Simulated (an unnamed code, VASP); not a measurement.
**Mo3W: VASP beside the unnamed code**

```xyz
8
Lattice="5.5217 0.0000 0.0000 -2.7608 4.7819 0.0000 0.0000 0.0000 4.9125" Properties=species:S:1:pos:R:3 pbc="T T T"
Mo    0.0000    1.5963    1.2281
Mo    1.3784    3.9837    1.2281
Mo   -1.3784    3.9837    1.2281
Mo    2.7608    3.1856    3.6844
Mo    1.3825    0.7982    3.6844
Mo    4.1392    0.7982    3.6844
W     0.0000    3.1879    3.6844
W     2.7608    1.5940    1.2281
```

Change from the starting cell: species swapped into the Y3Er type (P6_3/mmc, No. 194).

Alike in both runs: functional PBE; k mesh 12 × 12 × 8; occupations gaussian, width 0.1 eV; no spin polarisation.

The unnamed code relaxed the structure, and its values are those at the end. VASP's run is a single point on that final structure, the one shown.

|  | VASP | unnamed code |
| --- | --- | --- |
| version | VASP 6.6.1 | unnamed code |
| potentials or method | VASP PAW PBE potentials, release 64 (Mo_sv, W_sv) | scalar-relativistic, plane waves, PAW |
| plane-wave cutoff (eV) | 500 | 420 |
| valence electrons in the cell | 112 | 112 |

The unnamed code gave:

* gap on the k mesh at the Fermi level (eV): none
* pressure (GPa): 0.0

**Question.** Which values does VASP return?

**Answer.** gap on the k mesh at the Fermi level (eV): none; pressure (GPa): 0.5.

A gap of «none» marks a metal or a gap that the smearing closes. The functional is the same, so the differences come from potentials, cutoffs and numerics.

Spin-orbit coupling is off throughout.

Run times:

- unnamed code: 6.7 min of wall time on 1 thread of an Arm Neoverse N1, started by `dft run input.yaml --threads 1 --pin off --max-ram 2560MiB --backend cpu --events-out ev --progress --plain --runs-dir out`.

Each time is that of a single run on a host shared with other jobs, which can slow it. The unnamed code's time covers its whole relaxation, of 4 steps. The unnamed code was a development build.
